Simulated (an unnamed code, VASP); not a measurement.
# One calculation of Bi, two programs

```
Bi
1.0
    -1.98143    1.98143    1.98143
     1.98143   -1.98143    1.98143
     1.98143    1.98143   -1.98143
Bi
1
Cartesian
  0.0000 0.0000 0.0000
```

Alike in both runs: functional B3LYP; k mesh 5 × 5 × 5; occupations methfessel-paxton of order 1, width 0.2 eV; no spin polarisation.

|  | VASP | unnamed code |
| --- | --- | --- |
| version | VASP 6.6.1 | unnamed code |
| potentials or method | VASP PAW PBE potentials, release 64 (Bi_d) | unnamed-code PAW |
| plane-wave cutoff (eV) | 520 | 420 |
| valence electrons in the cell | 15 | 15 |
| task | single point | density of states |

VASP gave:

| Item | Value |
| --- | --- |
| gap on the k mesh at the Fermi level (eV) | none |
| pressure (GPa) | 3.2 |

Estimate the unnamed code's values.

gap on the k mesh at the Fermi level (eV): none; pressure (GPa): 1.8.

VASP's potentials were made for PBE, not for B3LYP. A gap of «none» marks a metal or a gap that the smearing closes.

The k mesh is coarse, so the values compare programs but aren't converged. Spin-orbit coupling is off throughout.

Time and hardware:

|  | VASP | unnamed code |
| --- | --- | --- |
| wall time | not given | 13 s |
| run on | 1 core | 2 threads |
| processor | Intel Xeon Platinum 8559C (Emerald Rapids) | Intel Xeon at 2.7 GHz |
| launch command | `mpirun -np 1 vasp_std > vasp.out` | `dft run input.yaml --threads 2 --pin off --max-ram 5632MiB --backend cpu --events-out ev --progress --plain --runs-dir out` |

Each run was timed once on a host shared with other jobs, which can slow it. A run may also have computed things that aren't shown. The unnamed code was a development build. These times show the scale of the cost.
